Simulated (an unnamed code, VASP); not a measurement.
## AgBr2: VASP beside the unnamed code

INCAR

```
PREC = Accurate
ENCUT = 600
EDIFF = 1E-7
ISMEAR = 0
SIGMA = 0.1
LREAL = F
LASPH = T
NELM = 100
ALGO = Normal
ISIF = 3
LWAVE = F
LCHARG = F
GGA = PE
IBRION = 2
NSW = 90
EDIFFG = -0.04
```

KPOINTS

```
regular mesh
0
Gamma
  4 4 4
```

File POSCAR:

```
AgBr2
1.0
    4.4352094300      0.0000000000      0.0000000000
    0.0000000000      4.4352094300      0.0000000000
    0.0000000000      0.0000000000      6.2723333200
Ag Br
1 2
Direct
    0.0000000000      0.0000000000      0.0000000000
    0.5000000000      0.0000000000      0.2500000000
    0.0000000000      0.5000000000      0.7500000000
```

Input for the unnamed code:

```yaml
crystal:
  lattice:
    - [4.43520943, 0.0, 0.0]
    - [0.0, 4.43520943, 0.0]
    - [0.0, 0.0, 6.27233332]
  atoms:
    - { symbol: Ag, position: [0.0, 0.0, 0.0] }
    - { symbol: Br, position: [0.5, 0.0, 0.25] }
    - { symbol: Br, position: [0.0, 0.5, 0.75] }
basis:
  ecutwfc: 420
kpoints:
  mp_grid: { grid: [4, 4, 4] }
hamiltonian:
  xc: pbe
scf:
  occupations: { method: gaussian, width: 0.1 }
  lower_state_search: "off"
output:
  forces: true
  stress: true
  eigenvalues: true
relax:
  adjacent_minimum: "off"
  f_tol: 0.04
  max_steps: 70
  cell: { stress_tol: 0.4 }
```

Change from the starting cell: ordered vacancies on the cation sites of zinc blende (P-4m2, No. 115).

Alike in both runs: task relaxation of cell and atoms; functional PBE; k mesh 4 × 4 × 4; occupations gaussian, width 0.1 eV; no spin polarisation.

|  | VASP | unnamed code |
| --- | --- | --- |
| version | VASP 6.6.1 | unnamed code |
| potentials or method | VASP PAW PBE potentials, release 64 (Ag, Br), cutoff 600 eV | scalar-relativistic, plane waves, PAW |
| valence electrons in the cell | 25 | 33 |

```tsv
	VASP	unnamed code	unnamed code less VASP
gap on the k mesh at the Fermi level, each at its own relaxed structure (eV)	none	none	-
relaxed volume (Å³/atom)	34.57	32.44	-2.122
relaxed cell length with the largest relative difference (Å)	7.616	6.184	-1.4316
```

A gap of «none» marks a metal or a gap that the smearing closes. One of these differences is far larger than is usual between the two programs; its cause wasn't traced. VASP's potentials hold 25 valence electrons a cell and the unnamed code's 33, so a difference there can come from the potentials and not from the codes.

Noted on VASP's run: the volume moved by over 15 %.

Run times:

- unnamed code: 24 s of wall time on 1 thread of an Arm Neoverse V2, started by `dft run input.yaml --threads 1 --pin off --max-ram 2048MiB --backend cpu --events-out ev --progress --plain --runs-dir out`.

Each time is that of a single run on a shared host, so it is rough. The unnamed code's time covers its whole relaxation, of 6 steps. The unnamed code was a development build. These times show the scale of the cost.
